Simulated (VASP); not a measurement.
BaF2:

```
Ba F
1.0
     6.71353    0.00000    0.00000
     0.00000    4.05261    0.00000
     0.00000    0.00000    7.97851
Ba F
4 8
Direct
  0.24916 0.75000 0.11679
  0.25084 0.25000 0.61679
  0.75084 0.25000 0.88321
  0.74916 0.75000 0.38321
  0.03041 0.25000 0.32959
  0.64232 0.25000 0.56931
  0.96959 0.75000 0.67041
  0.35768 0.75000 0.43069
  0.46959 0.75000 0.82959
  0.85768 0.75000 0.06931
  0.14232 0.25000 0.93069
  0.53041 0.25000 0.17041
```

Base run:

```yaml
Program: VASP 6.6.1
Functional: revPBE
Potentials_or_basis: VASP PAW PBE potentials, release 64 (Ba_sv, F)
Cutoff: 520 eV
k_mesh: 3 × 5 × 3
Occupations: fermi-dirac, width 0.02 eV
Spin: no spin polarisation
```

Its results: band gap on the k mesh 7.15 eV; pressure 4.6 GPa; largest force 0.029 eV/Å.

Task: The run is repeated on the same cell with these changes: functional from revPBE to PBE. What comes out?

Result: Band gap on the k mesh 7.03 eV; pressure 2.1 GPa; largest force 0.030 eV/Å.

PBE binds more tightly than revPBE, so the same cell stands under less pressure.

Caveats: spin-orbit coupling is left out, which moves the levels of the heavy elements; the cell stands under pressure (at least some runs); the PAW data sets were made with another functional, which shifts forces and pressure a little (at least some runs).

A k mesh can miss the band edges.

Cost: of two timed runs behind this (inputs of 12 atoms), the shorter took 4.2 min of wall time and the longer 4.7 min, on one MPI rank of Intel Xeon Platinum 8375C (Ice Lake). Launch command: `mpirun -np 1 vasp_std > vasp.out`. The hosts were shared with other jobs, which can slow a run.
